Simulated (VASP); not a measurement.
# Sn3C2 (P-3m1) in VASP: further runs

Sn3C2 is run at these levels: PBE; tasks: single point.

Program: VASP 6.6.1. These are calculated values, not measurements. Logs are shortened: lines on timing, memory, paths and dates and some standing lists are left out, and cuts for length are marked.

### Step 1. The cell of the first run

The structure is trigonal, space group P-3m1 (No. 164). Conventional cell: a = 3.517 Å, b = 3.517 Å, c = 9.252 Å, α = 90.00°, β = 90.00°, γ = 120.00°. Within 3.6 Å of Sn (site symmetry 3m) lie 6 C at 2.40 to 3.31 Å and 9 Sn at 3.36 to 3.52 Å. Within 4.4 Å of Sn (site symmetry -3m) lie 12 Sn at 3.36 to 3.52 Å and 2 C at 3.96 Å. Within 1.8 Å of C (site symmetry 3m) lie 1 C at 1.34 Å.

### Step 2. Single point, PBE

The input, INCAR:

```
SYSTEM = Sn3C2
PREC = Accurate
ENCUT = 600
EDIFF = 1E-6
ISMEAR = 0
SIGMA = 0.2
LREAL = .False.
LASPH = .True.
NELM = 120
ALGO = Normal
ISIF = 2
LWAVE = .False.
LCHARG = .True.
GGA = PE
LELF = .True.
LVHAR = .True.
NBANDS = 33
GGA_COMPAT = .False.
```

The input, KPOINTS:

```
regular mesh
0
Gamma
  5 5 2
  0 0 0
```

The input, POSCAR:

```
Sn3C2
1.0
    3.5173199558      0.0000000000      0.0000000000
   -1.7586599779      3.0460884350      0.0000000000
    0.0000000000      0.0000000000      9.2517747940
Sn C
3 2
Direct
    0.3333333333      0.6666666667      0.2108970187
    0.6666666667      0.3333333333      0.7891029813
    0.0000000000      0.0000000000      0.5000000000
    0.0000000000      0.0000000000      0.0721506177
    0.0000000000      0.0000000000      0.9278493823
```

Potentials or basis: VASP PAW PBE potentials, release 64 (Sn_d, C).

Started as:

```bash
> cat potpaw_PBE.64/Sn_d/POTCAR potpaw_PBE.64/C/POTCAR > POTCAR
> mpirun -np 1 vasp_std > vasp.out
```

OUTCAR:

```text
SYSTEM = Sn3C2
   PREC = Accurate
   ENCUT = 600
   EDIFF = 1E-6
   ISMEAR = 0
   LREAL = .False.
   LASPH = .True.
   NELM = 120
   ISIF = 2
   GGA = PE

 ion  position               nearest neighbor table
   1  0.333  0.667  0.211-   4 2.40   4 2.40   4 2.40   3 3.36   3 3.36   3 3.36
   2  0.667  0.333  0.789-   5 2.40   5 2.40   5 2.40   3 3.36   3 3.36   3 3.36
   3  0.000  0.000  0.500-   1 3.36   2 3.36   2 3.36   1 3.36   2 3.36   1 3.36
   4  0.000  0.000  0.072-   5 1.34   1 2.40   1 2.40   1 2.40
   5  0.000  0.000  0.928-   4 1.34   2 2.40   2 2.40   2 2.40

  LATTYP: Found a hexagonal cell.
 ALAT       =     3.5173199558
 C/A-ratio  =     2.6303477961

  Lattice vectors:

 A1 = (   3.5173199558,   0.0000000000,   0.0000000000)
 A2 = (  -1.7586599779,   3.0460884350,   0.0000000000)
 A3 = (   0.0000000000,   0.0000000000,   9.2517747940)

Analysis of symmetry for initial positions (statically):
=====================================================================
 Subroutine PRICEL returns:
 Original cell was already a primitive cell.

 Routine SETGRP: Setting up the symmetry group for a
 hexagonal supercell.

 Subroutine GETGRP returns: Found 12 space group operations
 (whereof 12 operations were pure point group operations)
 out of a pool of 24 trial point group operations.

The static configuration has the point symmetry D_3d.

Analysis of symmetry for dynamics (positions and initial velocities):
=====================================================================
 Subroutine PRICEL returns:
 Original cell was already a primitive cell.

 Routine SETGRP: Setting up the symmetry group for a
 hexagonal supercell.

 Subroutine GETGRP returns: Found 12 space group operations
 (whereof 12 operations were pure point group operations)
 out of a pool of 24 trial point group operations.

The dynamic configuration has the point symmetry D_3d.

 Subroutine INISYM returns: Found 12 space group operations
 (whereof 12 operations are pure point group operations),
 and found     1 'primitive' translations

----------------------------------------------------------------------------------------

                                     Primitive cell

  volume of cell :      99.1241

[... 75 lines left out ...]
   LSORBIT =      F    spin-orbit coupling
   LASPH  =      T    aspherical Exc in radial PAW
   ENCUT  =  600.0 eV  44.10 Ry    6.64 a.u.   7.02  7.02 18.48*2*pi/ulx,y,z
   NELM   =    120;   NELMIN=  2; NELMDL= -5     # of ELM steps
   EDIFF  = 0.1E-05   stopping-criterion for ELM
   LREAL  =      F    real-space projection
   EDIFFG = 0.1E-04   stopping-criterion for IOM
   NSW    =      0    number of steps for IOM
   IBRION =     -1    ionic relax: 0-MD 1-quasi-New 2-CG
   NFREE  =      0    steps in history (QN), initial steepest desc. (CG)
   ISIF   =      2    stress and relaxation
   ISYM   =      2    0-nonsym 1-usesym 2-fastsym
   POTIM  = 0.5000    time-step for ionic-motion
   TEBEG  =    0.0;   TEEND  =   0.0 temperature during run
   PSTRESS=    0.0 pullay stress
   NELECT =      50.0000    total number of electrons
   NUPDOWN=      -1.0000    fix difference up-down
   EMIN   =  10.00;   EMAX   =-10.00  energy-range for DOS
   EFERMI =   0.00;   METHOD = LEGACY
   ISMEAR =     0;   SIGMA  =   0.20  broadening in eV -4-tet -1-fermi 0-gaus
   EFERMI_NEDOS =   21; number of points for ismear=-14 and -15
   IALGO  =     38    algorithm
   IMIX   =      4    mixing-type and parameters
     AMIX     =   0.40;   BMIX     =  1.00
     AMIX_MAG =   1.60;   BMIX_MAG =  1.00
  volume/ion in A,a.u.               =      19.82       133.78
  Fermi-wavevector in a.u.,A,eV,Ry     =   1.303182  2.462657 23.106542  1.698283
  Thomas-Fermi vector in A             =   2.434201
   LORBIT       =      0    0 simple, 1 ext, 2 COOP (PROOUT), +10 PAW based schemes
   GGA     = PE    functional components
   LHFCALC =     F    Hartree Fock is set to
   AEXX    =    0.0000 exact exchange contribution
   IVDW    =     0    specifies the selected vdW correction
   LEPSILON=     F    determine dielectric tensor
   LRPA    =     F    only Hartree local field effects (RPA)
 non-spin polarized calculation
 Gauss-broadening in eV      SIGMA  =   0.20
  energy-cutoff  :      600.00
  volume of cell :       99.12
 maximum number of plane-waves:      3321
   NGX = 15   NGY = 15   NGZ = 37

 number of electron      49.9999998 magnetization

 Free energy of the ion-electron system (eV)
  ---------------------------------------------------
  ext. energy  EPLUGINS =         0.00000000
  ---------------------------------------------------
  free energy    TOTEN  =       -26.45766949 eV

  energy without entropy =      -26.40659224  energy(sigma->0) =      -26.43213086

 E-fermi :   7.6850     XC(G=0): -10.3892

 val. band max:        7.6459726595   @ k =   0.2000   0.2000   0.0000
 cond. band min:       7.6894445779   @ k =   0.2000   0.0000   0.5000
 fundamental gap:      0.0434719184
 Fermi energy:         7.6850304973

 k-point     1 :       0.0000    0.0000    0.0000
  band No.  band energies     occupation
      1     -14.1483      2.00000
      2     -14.1483      2.00000
      3     -14.1481      2.00000
      4     -14.1481      2.00000
      5     -14.1005      2.00000
      6     -14.0950      2.00000
[... 349 lines left out ...]
     32      12.7910      0.00000
     33      13.3628      0.00000

------------------------ aborting loop because EDIFF is reached ----------------------------------------

  FORCE on cell =-STRESS in cart. coord.  units (eV):
  Direction    XX          YY          ZZ          XY          YZ          ZX
  --------------------------------------------------------------------------------------
  -------------------------------------------------------------------------------------
  Total        0.0327192      0.0327192     -0.0620103      0.0000000      0.0000000     -0.0000000
  in kB        0.5288516      0.5288516     -1.0022944      0.0000000      0.0000000     -0.0000000
  external PRESSURE =       0.0184696 kB  Pullay stress =       0.0000000 kB

 VOLUME and BASIS-vectors are now :
 -----------------------------------------------------------------------------
  energy-cutoff  :      600.00
  volume of cell :       99.12
      direct lattice vectors                 reciprocal lattice vectors
     3.517319956  0.000000000  0.000000000     0.284307374  0.164144939  0.000000000
    -1.758659978  3.046088435  0.000000000     0.000000000  0.328289878  0.000000000
     0.000000000  0.000000000  9.251774794     0.000000000  0.000000000  0.108087369

 POSITION                                       TOTAL-FORCE (eV/Angst)
 -----------------------------------------------------------------------------------
     -0.00000      2.03073      1.95117        -0.000000      0.000000      0.028007
      1.75866      1.01536      7.30060        -0.000000     -0.000000     -0.028007
      0.00000      0.00000      4.62589        -0.000000      0.000000      0.000000
      0.00000      0.00000      0.66752        -0.000000      0.000000      0.053272
      0.00000      0.00000      8.58425         0.000000     -0.000000     -0.053272
 -----------------------------------------------------------------------------------
    total drift:                                0.000000      0.000000     -0.000000

  FREE ENERGIE OF THE ION-ELECTRON SYSTEM (eV)
  ---------------------------------------------------
  free  energy   TOTEN  =       -26.4576694906 eV

  energy  without entropy=      -26.4065922386  energy(sigma->0) =      -26.43213086
```

OSZICAR:

```text
N       E                     dE             d eps       ncg     rms          rms(c)
DAV:   1     0.492412340730E+03    0.49241E+03   -0.26350E+04   692   0.248E+03
DAV:   2     0.441843510264E+02   -0.44823E+03   -0.43400E+03   660   0.592E+02
DAV:   3    -0.255112531107E+02   -0.69696E+02   -0.68017E+02   770   0.193E+02
DAV:   4    -0.296200414871E+02   -0.41088E+01   -0.40453E+01   760   0.470E+01
DAV:   5    -0.297672297368E+02   -0.14719E+00   -0.14694E+00   874   0.909E+00    0.931E+00
DAV:   6    -0.268002849639E+02    0.29669E+01   -0.15052E+01   957   0.302E+01    0.443E+00
DAV:   7    -0.264880905607E+02    0.31219E+00   -0.42230E+00   760   0.949E+00    0.267E+00
DAV:   8    -0.264620336875E+02    0.26057E-01   -0.41026E-01   908   0.386E+00    0.111E+00
DAV:   9    -0.264573590760E+02    0.46746E-02   -0.67794E-02   840   0.206E+00    0.241E-01
DAV:  10    -0.264577775326E+02   -0.41846E-03   -0.11615E-02   892   0.112E+00    0.128E-01
DAV:  11    -0.264576074202E+02    0.17011E-03   -0.20896E-03   949   0.365E-01    0.595E-02
DAV:  12    -0.264576662113E+02   -0.58791E-04   -0.44976E-04   834   0.158E-01    0.200E-02
DAV:  13    -0.264576664819E+02   -0.27054E-06   -0.57340E-05   870   0.918E-02    0.144E-02
DAV:  14    -0.264576698750E+02   -0.33931E-05   -0.10294E-05   706   0.251E-02    0.307E-03
DAV:  15    -0.264576694906E+02    0.38439E-06   -0.56321E-07   535   0.915E-03
   1 F= -.26457669E+02 E0= -.26432131E+02  d E =-.510773E-01
```

stdout:

```text
POSCAR found type information on POSCAR SnC
 POSCAR found :  2 types and       5 ions
 scaLAPACK will be used
 LDA part: xc-table for (Slater+PW92), standard interpolation
 POSCAR, INCAR and KPOINTS ok, starting setup
 FFT: planning ... GRIDC
 FFT: planning ... GRID_SOFT
 FFT: planning ... GRID
 WAVECAR not read
 entering main loop
```

Run time: 65 s. Hardware: 1 thread of Intel Xeon (Emerald Rapids), shared host; peak memory 0.24 GiB.

What came out:

```
Free energy            : -26.4577 eV
Pressure               : 0.0 GPa
Largest force          : 0.053 eV/Å
Band gap on the k mesh : zero (bands 25 and 26 overlap by 2.88 eV)
```

Forces in eV/Å, atoms in the order of the input:
```
Sn   0.000  0.000  0.028
Sn   0.000  0.000 -0.028
Sn   0.000  0.000  0.000
C    0.000  0.000  0.053
C    0.000  0.000 -0.053
```

Caveat: the k points lie up to 0.41 Å⁻¹ apart, too coarse for converged energies and pressures of a metal; spin-orbit coupling is left out, which moves the levels of the heavy elements.

### Step 3. Single point, PBE

The input, INCAR:

```
ALGO     = Normal         # electronic algorithm
EDIFF    = 1E-6           # SCF threshold, eV
ENCUT    = 600            # plane-wave cutoff, eV
GGA      = PE             # functional
GGA_COMPAT= False        
ISIF     = 2              # what is computed and relaxed
ISMEAR   = 0              # smearing method
LASPH    = True           # aspherical terms in the spheres
LCHARG   = False          # write CHGCAR
LREAL    = False          # projectors in reciprocal space
LWAVE    = False          # write WAVECAR
NBANDS   = 33             # bands
NELM     = 120            # most SCF steps
PREC     = Accurate       # precision mode
SIGMA    = 0.1            # smearing width, eV
```

The input, KPOINTS:

```
k-points
0
Gamma
  6 6 2
```

POSCAR is that of step 2.

Potentials or basis: VASP PAW PBE potentials, release 64 (Sn_d, C).

Started as:

```bash
> cat potpaw_PBE.64/Sn_d/POTCAR potpaw_PBE.64/C/POTCAR > POTCAR
> mpirun -np 1 vasp_std > vasp.out
```

Run time: 1.7 min. Hardware: 1 thread of Intel Xeon 8481C, shared host; peak memory 0.25 GiB.

The run converged. Its results:

```yaml
Free_energy: -26.4019 eV
Pressure: 0.0 GPa
Largest_force: 0.017 eV/Å
Band_gap_on_the_k_mesh: zero (bands 25 and 26 overlap by 3.15 eV)
```

Forces in eV/Å, atoms in the order of the input:
```
Sn   0.000  0.000 -0.017
Sn   0.000  0.000  0.017
Sn   0.000  0.000  0.000
C    0.000  0.000 -0.013
C    0.000  0.000  0.013
```

Stress tensor (GPa, compression positive):
```
 0.10  0.00  0.00
 0.00  0.10  0.00
 0.00  0.00 -0.22
```

Levels at points of the mesh, in eV from the Fermi level:
```
           k point  band 22  band 23  band 24  band 25  band 26  band 27  band 28  band 29
(0.00, 0.00, 0.00)    -2.86    -0.92     1.76     2.30     2.30     2.66     5.13     5.13
(0.50, 0.00, 0.00)    -4.40    -3.73    -1.68    -0.02     0.10     0.43     1.82     2.32
(0.00, 0.00, 0.50)    -2.86    -2.30     2.05     2.27     2.27     4.23     4.56     5.38
(0.50, 0.00, 0.50)    -3.73    -3.12    -2.66    -0.79     0.28     1.28     2.70     2.87
```

Caveat: spin-orbit coupling is left out, which moves the levels of the heavy elements.

### Step 4. Single point, PBE

This run uses another cell than the first one, of 20.01 Å³/atom.

The input, INCAR:

```
SYSTEM = Sn3C2
PREC = Accurate
ENCUT = 600
EDIFF = 1E-6
ISMEAR = 0
SIGMA = 0.2
LREAL = .FALSE.
LASPH = .TRUE.
NELM = 120
ALGO = Normal
ISIF = 2
LWAVE = .FALSE.
LCHARG = .FALSE.
GGA = PE
NBANDS = 33
GGA_COMPAT = .FALSE.
```

The input, KPOINTS:

```
Automatic mesh
0
G
  5 5 2
  0 0 0
```

The input, POSCAR:

```
Sn3C2
1.0
    3.5368807347      0.0000000000      0.0000000000
   -1.7684403674      3.0630285664      0.0000000000
    0.0000000000      0.0000000000      9.2345053988
Sn C
3 2
Direct
    0.0000000000      0.0000000000      0.5000000000
    0.0000000000      0.0000000000      0.8365745281
    0.0000000000      0.0000000000      0.1634254719
    0.3333333333      0.6666666667      0.7469756202
    0.6666666667      0.3333333333      0.2530243798
```

Potentials or basis: VASP PAW PBE potentials, release 64 (Sn_d, C).

Started as:

```bash
> cat potpaw_PBE.64/Sn_d/POTCAR potpaw_PBE.64/C/POTCAR > POTCAR
> mpirun -np 1 vasp_std > vasp.out
```

OUTCAR:

```text
SYSTEM = Sn3C2
   PREC = Accurate
   ENCUT = 600
   EDIFF = 1E-6
   ISMEAR = 0
   LREAL = .FALSE.
   LASPH = .TRUE.
   NELM = 120
   ISIF = 2
   GGA = PE

 ion  position               nearest neighbor table
   1  0.000  0.000  0.500-   2 3.11   3 3.11
   2  0.000  0.000  0.837-   4 2.20   4 2.20   4 2.20   3 3.02   1 3.11
   3  0.000  0.000  0.163-   5 2.20   5 2.20   5 2.20   2 3.02   1 3.11
   4  0.333  0.667  0.747-   2 2.20   2 2.20   2 2.20
   5  0.667  0.333  0.253-   3 2.20   3 2.20   3 2.20

[... 546 lines left out ...]
  --------------------------------------------------------------------------------------
  -------------------------------------------------------------------------------------
  Total       -0.4187631     -0.4187631     -0.1085946      0.0000000      0.0000000     -0.0000000
  in kB       -6.7064677     -6.7064677     -1.7391361      0.0000000      0.0000000     -0.0000000
  external PRESSURE =      -5.0506905 kB  Pullay stress =       0.0000000 kB

 VOLUME and BASIS-vectors are now :
 -----------------------------------------------------------------------------
  energy-cutoff  :      600.00
  volume of cell :      100.04
      direct lattice vectors                 reciprocal lattice vectors
     3.536880735  0.000000000  0.000000000     0.282735007  0.163237133  0.000000000
    -1.768440367  3.063028566  0.000000000     0.000000000  0.326474265  0.000000000
     0.000000000  0.000000000  9.234505399     0.000000000  0.000000000  0.108289503

 POSITION                                       TOTAL-FORCE (eV/Angst)
 -----------------------------------------------------------------------------------
      0.00000      0.00000      4.61725         0.000000      0.000000      0.000000
      0.00000      0.00000      7.72535        -0.000000      0.000000     -0.021033
      0.00000      0.00000      1.50915         0.000000     -0.000000      0.021033
     -0.00000      2.04202      6.89795         0.000000     -0.000000      0.038714
      1.76844      1.02101      2.33656        -0.000000      0.000000     -0.038714
 -----------------------------------------------------------------------------------
    total drift:                               -0.000000      0.000000     -0.000000

  FREE ENERGIE OF THE ION-ELECTRON SYSTEM (eV)
  ---------------------------------------------------
  free  energy   TOTEN  =       -24.3326849838 eV

  energy  without entropy=      -24.3132577366  energy(sigma->0) =      -24.32297136
```

OSZICAR:

```text
N       E                     dE             d eps       ncg     rms          rms(c)
DAV:   1     0.499823516975E+03    0.49982E+03   -0.26622E+04   676   0.248E+03
DAV:   2     0.453974848616E+02   -0.45443E+03   -0.44105E+03   668   0.575E+02
DAV:   3    -0.243393343136E+02   -0.69737E+02   -0.67918E+02   798   0.194E+02
DAV:   4    -0.282685775522E+02   -0.39292E+01   -0.38940E+01   766   0.473E+01
DAV:   5    -0.284001036356E+02   -0.13153E+00   -0.13131E+00   871   0.855E+00    0.106E+01
DAV:   6    -0.243326087565E+02    0.40675E+01   -0.17554E+01   933   0.252E+01    0.474E+00
DAV:   7    -0.243651920637E+02   -0.32583E-01   -0.24547E+00   698   0.727E+00    0.255E+00
DAV:   8    -0.243450220275E+02    0.20170E-01   -0.39903E-01   983   0.326E+00    0.809E-01
DAV:   9    -0.243316337523E+02    0.13388E-01   -0.46229E-02   851   0.125E+00    0.182E-01
DAV:  10    -0.243325117846E+02   -0.87803E-03   -0.69384E-03   749   0.432E-01    0.108E-01
DAV:  11    -0.243327126943E+02   -0.20091E-03   -0.56351E-04   965   0.144E-01    0.398E-02
DAV:  12    -0.243326789730E+02    0.33721E-04   -0.17690E-04   854   0.771E-02    0.139E-02
DAV:  13    -0.243326853226E+02   -0.63496E-05   -0.36823E-05   733   0.318E-02    0.968E-03
DAV:  14    -0.243326849838E+02    0.33880E-06   -0.34541E-06   693   0.105E-02
   1 F= -.24332685E+02 E0= -.24322971E+02  d E =-.194272E-01
```

It took 45 s on 1 thread of Intel Xeon (Emerald Rapids), shared host; peak memory 0.24 GiB.

What came out:

```
Free energy            : -24.3327 eV
Pressure               : -0.5 GPa
Largest force          : 0.039 eV/Å
Band gap on the k mesh : zero (bands 25 and 26 overlap by 0.72 eV)
```

Forces in eV/Å, atoms in the order of the input:
```
Sn   0.000  0.000  0.000
Sn   0.000  0.000 -0.021
Sn   0.000  0.000  0.021
C    0.000  0.000  0.039
C    0.000  0.000 -0.039
```

Levels at points of the mesh, in eV from the Fermi level:
```tsv
k point	band 21	band 22	band 23	band 24	band 25	band 26	band 27	band 28	band 29	band 30
(0.00, 0.00, 0.00)	-0.65	-0.65	-0.53	-0.53	0.11	1.30	2.60	4.55	5.15	5.15
(0.00, 0.00, 0.50)	-1.40	-0.60	-0.60	-0.58	-0.58	2.05	2.18	5.08	5.11	5.28
```

Caveat: the k points lie up to 0.41 Å⁻¹ apart, too coarse for converged energies and pressures of a metal; semilocal functionals underestimate gaps, and a narrow one can read as zero; spin-orbit coupling is left out, which moves the levels of the heavy elements.

### Step 5. The runs side by side

```tsv
cell	k mesh	smearing	gap on the mesh (eV)	pressure (GPa)	largest force (eV/Å)
a = 3.517, b = 3.517, c = 9.252 Å, angles 90.0, 90.0, 120.0°, 5 atoms, atomic positions A	5 × 5 × 2	gaussian 0.2 eV	none	0.0	0.05
a = 3.517, b = 3.517, c = 9.252 Å, angles 90.0, 90.0, 120.0°, 5 atoms, atomic positions A	6 × 6 × 2	gaussian 0.1 eV	none	0.0	0.02
a = 3.537, b = 3.537, c = 9.235 Å, angles 90.0, 90.0, 120.0°, 5 atoms, atomic positions B	5 × 5 × 2	gaussian 0.2 eV	none	-0.5	0.04
```

Alike in all rows: task single point; level PBE; potentials or basis VASP PAW PBE potentials, release 64 (Sn_d, C); no spin polarisation; cutoff (eV) 600.

Caveats: some runs use coarse meshes; spin-orbit coupling is left out, which moves the levels of the heavy elements; semilocal functionals underestimate gaps, and a narrow one can read as zero (at least some runs).

Total energies depend on the potentials used, so only differences within one code and one set of settings carry meaning.

The gap in the log of VASP goes by the Fermi energy; the results here count the filled bands.